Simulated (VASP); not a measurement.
Here is a VASP 6.6.1 calculation.

File INCAR:

```
SYSTEM = ZnSn4N
PREC = Accurate
ENCUT = 600
EDIFF = 1E-6
ISMEAR = 0
SIGMA = 0.1
LREAL = .FALSE.
LASPH = .TRUE.
NELM = 120
ALGO = Normal
ISIF = 2
LWAVE = .FALSE.
LCHARG = .FALSE.
GGA = PE
NBANDS = 46
GGA_COMPAT = .FALSE.
```

The input KPOINTS:

```
Automatic mesh
0
G
  8 8 8
  0 0 0
```

POSCAR

```
ZnSn4N
1.0
    0.0000000000      4.2757342474      4.2757342474
    4.2757342474      0.0000000000      4.2757342474
    4.2757342474      4.2757342474      0.0000000000
Zn Sn N
1 4 1
Direct
    0.0000000000      0.0000000000      0.0000000000
    0.3751810180      0.3751810180      0.8744569460
    0.3751810180      0.8744569460      0.3751810180
    0.8744569460      0.3751810180      0.3751810180
    0.3751810180      0.3751810180      0.3751810180
    0.7500000000      0.7500000000      0.7500000000
```

Potentials or basis: VASP PAW PBE potentials, release 64 (Zn, Sn_d, N).

Command:

```console
$ cat potpaw_PBE.64/Zn/POTCAR potpaw_PBE.64/Sn_d/POTCAR potpaw_PBE.64/N/POTCAR > POTCAR
$ mpirun -np 1 vasp_std > vasp.out
```

(1) Predict the band gap on the k mesh.

(2) What does it give for the pressure?

## Answers

(1) zero (an odd number of electrons rules out a gap without spin polarisation).

(2) -0.1 GPa.

Caveat: spin-orbit coupling is left out, which moves the levels of the heavy elements.

Cost: the PBE single point behind this (6 atoms in its input) took 6 min on one MPI rank of Intel Xeon 8259CL. The host was shared, so the time is rough.
